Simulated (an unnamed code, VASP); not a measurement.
**ZnSe: VASP beside the unnamed code**

The input INCAR:

```
ALGO = Normal
EDIFF = 1E-6
ENCUT = 500
GGA = PE
GGA_COMPAT = F
ISIF = 2
ISMEAR = 0
LASPH = T
LCHARG = F
LREAL = F
LWAVE = F
NBANDS = 16
NELM = 120
PREC = Accurate
SIGMA = 0.01
```

KPOINTS

```
k-points
0
Gamma
  9 9 9
```

POSCAR

```
ZnSe
1.0
    0.0468278286      2.9003465265      2.9003465265
    2.9003465265      0.0468278286      2.9003465265
    2.9003465265      2.9003465265      0.0468278286
Zn Se
1 1
Direct
    0.0012118169      0.0012118169      0.0012118169
    0.2487881831      0.2487881831      0.2487881831
```

Input for the unnamed code:

```yaml
crystal:
  lattice:
    - [0.0468278286, 2.9003465265, 2.9003465265]
    - [2.9003465265, 0.0468278286, 2.9003465265]
    - [2.9003465265, 2.9003465265, 0.0468278286]
  atoms:
    - { symbol: Zn, position: [0.0012118169, 0.0012118169, 0.0012118169] }
    - { symbol: Se, position: [0.2487881831, 0.2487881831, 0.2487881831] }
basis:
  ecutwfc: 420
kpoints:
  mp_grid: { grid: [9, 9, 9] }
  band_path:
    path:
      - [0.0, 0.0, 0.0]
      - [0.0, 0.0, 0.0]
      - [0.0, 0.0, 0.0]
      - [0.0, 0.0, 0.0]
      - [0.0, 0.0, 0.0]
      - [0.0, 0.0, 0.0]
      - [0.0, 0.0, 0.0]
      - [0.0, 0.0, 0.0]
      - [0.0, 0.0, 0.0]
      - [0.0, 0.0, 0.0]
      - [0.0, 0.0, 0.0]
      - [0.0, 0.0, 0.0]
      - [0.0, 0.0, 0.0]
      - [0.0, 0.0, 0.0]
      - [0.0, 0.0, 0.0]
      - [0.0, 0.0, 0.0]
      - [0.0, 0.0, 0.0]
      - [0.0, 0.0, 0.0]
      - [0.0, 0.0, 0.0]
      - [0.0, 0.0, 0.0]
      - [0.0, 0.0, 0.0]
      - [0.0, 0.0, 0.0]
      - [0.0, 0.0, 0.0]
      - [0.0, 0.0, 0.0]
      - [0.0, 0.0, 0.0]
      - [0.0, 0.0, 0.0]
      - [0.3, 0.3, 0.0]
      - [0.3166666667, 0.3166666667, 0.0]
      - [0.3333333333, 0.3333333333, 0.0]
      - [0.35, 0.35, 0.0]
      - [0.3666666667, 0.3666666667, 0.0]
      - [0.3833333333, 0.3833333333, 0.0]
      - [0.4, 0.4, 0.0]
      - [0.4166666667, 0.4166666667, 0.0]
      - [0.4333333333, 0.4333333333, 0.0]
      - [0.45, 0.45, 0.0]
      - [0.4666666667, 0.4666666667, 0.0]
      - [0.4833333333, 0.4833333333, 0.0]
      - [0.5, 0.5, 0.0]
      - [0.0, 0.3, 0.3]
      - [0.0, 0.3166666667, 0.3166666667]
      - [0.0, 0.3333333333, 0.3333333333]
      - [0.0, 0.35, 0.35]
      - [0.0, 0.3666666667, 0.3666666667]
      - [0.0, 0.3833333333, 0.3833333333]
      - [0.0, 0.4, 0.4]
      - [0.0, 0.4166666667, 0.4166666667]
      - [0.0, 0.4333333333, 0.4333333333]
      - [0.0, 0.45, 0.45]
      - [0.0, 0.4666666667, 0.4666666667]
      - [0.0, 0.4833333333, 0.4833333333]
      - [0.0, 0.5, 0.5]
      - [0.5, 0.5, 0.5]
      - [0.5, 0.5, 0.5]
      - [0.5, 0.5, 0.5]
      - [0.5, 0.5, 0.5]
      - [0.5, 0.5, 0.5]
      - [0.5, 0.5, 0.5]
      - [0.5, 0.5, 0.5]
      - [0.5, 0.5, 0.5]
      - [0.5, 0.5, 0.5]
      - [0.5, 0.5, 0.5]
      - [0.5, 0.5, 0.5]
      - [0.5, 0.5, 0.5]
      - [0.5, 0.5, 0.5]
      - [0.0, 0.0, 0.5]
      - [0.0, 0.0, 0.5]
      - [0.0, 0.0, 0.5]
      - [0.0, 0.0, 0.5]
      - [0.0, 0.0, 0.5]
      - [0.0, 0.0, 0.5]
      - [0.0, 0.0, 0.5]
      - [0.0, 0.0, 0.5]
      - [0.0, 0.0, 0.5]
      - [0.0, 0.0, 0.5]
      - [0.0, 0.0, 0.5]
      - [0.0, 0.0, 0.5]
      - [0.0, 0.0, 0.5]
    npoints: 1
hamiltonian:
  xc: pbe
scf:
  occupations: { method: fixed }
  n_extra_bands: 5
output:
  eigenvalues: true
```

Alike in both runs: task single point; functional PBE; k mesh 9 × 9 × 9; no spin polarisation.

|  | VASP | unnamed code |
| --- | --- | --- |
| version | VASP 6.6.1 | unnamed code |
| potentials or method | VASP PAW PBE potentials, release 64 (Zn, Se), cutoff 500 eV | scalar-relativistic, plane waves, PAW |
| occupations | gaussian, width 0.01 eV | fixed |
| valence electrons in the cell | 18 | 28 |

|  | VASP | unnamed code | unnamed code less VASP |
| --- | --- | --- | --- |
| gap on the k mesh at the Fermi level (eV) | 1.06 | 1.06 | 0.000 |
| least direct gap on the mesh (eV) | 1.06 | 1.06 | 0.000 |

VASP's potentials hold 18 valence electrons a cell and the unnamed code's 28, so a difference there can come from the potentials and not from the codes.

How long it took:

- unnamed code: 1.8 s of wall time on 4 threads of an Intel Xeon Platinum 8488C (Sapphire Rapids), started by `dft run input.yaml --threads 4 --pin off --max-ram 8192MiB --backend cpu --events-out ev --progress --plain --runs-dir out`.

Each time is that of a single run on a shared host, so it is rough. A run may also have computed things that aren't shown. The unnamed code was a development build.
